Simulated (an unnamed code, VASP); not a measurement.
# YTaP2: VASP beside the unnamed code

File INCAR:

```
ALGO = Normal
EDIFF = 1E-7
ENCUT = 520
GGA = PE
ISIF = 2
ISMEAR = 0
LASPH = True
LCHARG = False
LREAL = False
LWAVE = False
NBANDS = 42
NELM = 80
PREC = Accurate
SIGMA = 0.1
```

The input KPOINTS:

```
k-points
0
Gamma
  4 6 4
```

The input POSCAR:

```
YTaP2
1.0
    6.4826728918      0.0000000000      0.0000000000
    0.0000000000      3.6846485731      0.0000000000
   -0.0561494475      0.0000000000      6.5424445533
Y Ta P
2 2 4
Direct
    0.7415166388      0.7500000000      0.0068626996
    0.2584833612      0.2500000000      0.9931373004
    0.7881947939      0.7500000000      0.5030853874
    0.2118052061      0.2500000000      0.4969146126
    0.9144032737      0.2500000000      0.7391058380
    0.4220584807      0.7500000000      0.6996132880
    0.0855967263      0.7500000000      0.2608941620
    0.5779415193      0.2500000000      0.3003867120
```

Input for the unnamed code:

```yaml
crystal:
  lattice:
    - [6.4826728918, 0.0, 0.0]
    - [0.0, 3.6846485731, 0.0]
    - [-0.0561494475, 0.0, 6.5424445533]
  atoms:
    - { symbol: "Y", position: [0.7415166388, 0.75, 0.0068626996] }
    - { symbol: "Y", position: [0.2584833612, 0.25, 0.9931373004] }
    - { symbol: Ta, position: [0.7881947939, 0.75, 0.5030853874] }
    - { symbol: Ta, position: [0.2118052061, 0.25, 0.4969146126] }
    - { symbol: P, position: [0.9144032737, 0.25, 0.739105838] }
    - { symbol: P, position: [0.4220584807, 0.75, 0.699613288] }
    - { symbol: P, position: [0.0855967263, 0.75, 0.260894162] }
    - { symbol: P, position: [0.5779415193, 0.25, 0.300386712] }
basis:
  ecutwfc: 420
kpoints:
  mp_grid: { grid: [4, 6, 4] }
hamiltonian:
  xc: pbe
scf:
  occupations: { method: gaussian, width: 0.1 }
  lower_state_search: "off"
output:
  forces: true
  stress: true
  eigenvalues: true
```

Change from the starting cell: the structure that the rattled cell fell into.

Alike in both runs: task single point; functional PBE; k mesh 4 × 6 × 4; occupations gaussian, width 0.1 eV; no spin polarisation.

|  | VASP | unnamed code |
| --- | --- | --- |
| version | VASP 6.6.1 | unnamed code |
| potentials or method | VASP PAW PBE potentials, release 64 (Y_sv, Ta_pv, P), cutoff 520 eV | scalar-relativistic, plane waves, PAW |
| valence electrons in the cell | 64 | 68 |

```csv
,VASP,unnamed code,unnamed code less VASP
gap on the k mesh at the Fermi level (eV),none,none,-
pressure (GPa),-0.1,0.0,+0.05
"traceless stress, the component that is largest in VASP (GPa)",0.19,0.17,-0.023
rms of the force components (eV/Å),0.012,0.012,-0.0001
```

Atom by atom the forces differ by 0.003 eV/Å (rms over components). A gap of «none» marks a metal or a gap that the smearing closes. VASP's potentials hold 64 valence electrons a cell and the unnamed code's 68, so a difference there can come from the potentials and not from the codes.

Neither program's run includes spin-orbit coupling.

Time and hardware:

|  | VASP | unnamed code |
| --- | --- | --- |
| wall time | not given | 16 s |
| run on | 1 core | 1 thread |
| processor | Intel Xeon 6975P-C (Granite Rapids) | Arm Neoverse V1 |
| launch command | `mpirun -np 1 vasp_std > vasp.out` | `dft run input.yaml --threads 1 --pin off --max-ram 2048MiB --backend cpu --events-out ev --progress --plain --runs-dir out` |

Each time is that of a single run on a shared host, so it is rough. A time includes anything else that the run computed. The unnamed code was a development build. These times show the scale of the cost.
